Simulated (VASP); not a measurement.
Set up this calculation in VASP 6.6.1, as the native input.

* Task: single point
* Functional: PBE
* Potentials or basis: VASP PAW PBE potentials, release 64 (Rb_sv, Ir)
* Cutoff: 500 eV
* k mesh: 5 × 5 × 5
* Occupations: fermi-dirac, width 0.1 eV
* Spin: non-collinear spin, zero start, spin-orbit coupling
* Starting moments: [[0.0, 0.0, 0.0], [0.0, 0.0, 0.0]] μB
* Dipole correction: no
* Further INCAR settings: ALGO = Normal; EDIFF = 1e-06; NBANDS = 30

The structure of RbIr lies in POSCAR:

```
RbIr
1.0
    0.0000000000      3.2008448900      3.2008448900
    3.2008448900      0.0000000000      3.2008448900
    3.2008448900      3.2008448900      0.0000000000
Rb Ir
1 1
Direct
    0.0000000000      0.0000000000      0.0000000000
    0.5000000000      0.5000000000      0.5000000000
```

One way to write it, as run:

INCAR

```
PREC     = Accurate       # precision mode
ENCUT    = 500            # plane-wave cutoff, eV
EDIFF    = 1E-6           # SCF threshold, eV
ISMEAR   = -1             # smearing method
SIGMA    = 0.1            # smearing width, eV
LREAL    = F              # projectors in reciprocal space
LASPH    = T              # aspherical terms in the spheres
NELM     = 200            # most SCF steps
ALGO     = Normal         # electronic algorithm
ISIF     = 2              # what is computed and relaxed
LWAVE    = F              # write WAVECAR
LCHARG   = F              # write CHGCAR
MAGMOM   = 0 0 0 0 0 0    # initial moments
LORBIT   = 11             # projections on sites
LSORBIT  = T              # spin-orbit coupling
GGA_COMPAT= F            
LORBMOM  = T            
LMAXMIX  = 4              # l up to which the mixer works
GGA      = PE             # functional
NBANDS   = 30             # bands
```

KPOINTS

```
regular mesh
0
Gamma
  5 5 5
```

Potentials or basis: VASP PAW PBE potentials, release 64 (Rb_sv, Ir).

Command:

```bash
$ cat potpaw_PBE.64/Rb_sv/POTCAR potpaw_PBE.64/Ir/POTCAR > POTCAR
$ mpirun -np 1 vasp_ncl > vasp.out
```

It gave:

```yaml
Pressure: 4.0 GPa
Net_moment: 0.00 μB per cell
Valence_electrons_inside_the_program's_atomic_spheres: Rb 7.34; Ir 7.75
```

Caveat: the cell stands under pressure.

Run time: 2.3 min on 1 thread of Intel Xeon 8481C, on a shared host, peak memory 0.38 GiB.
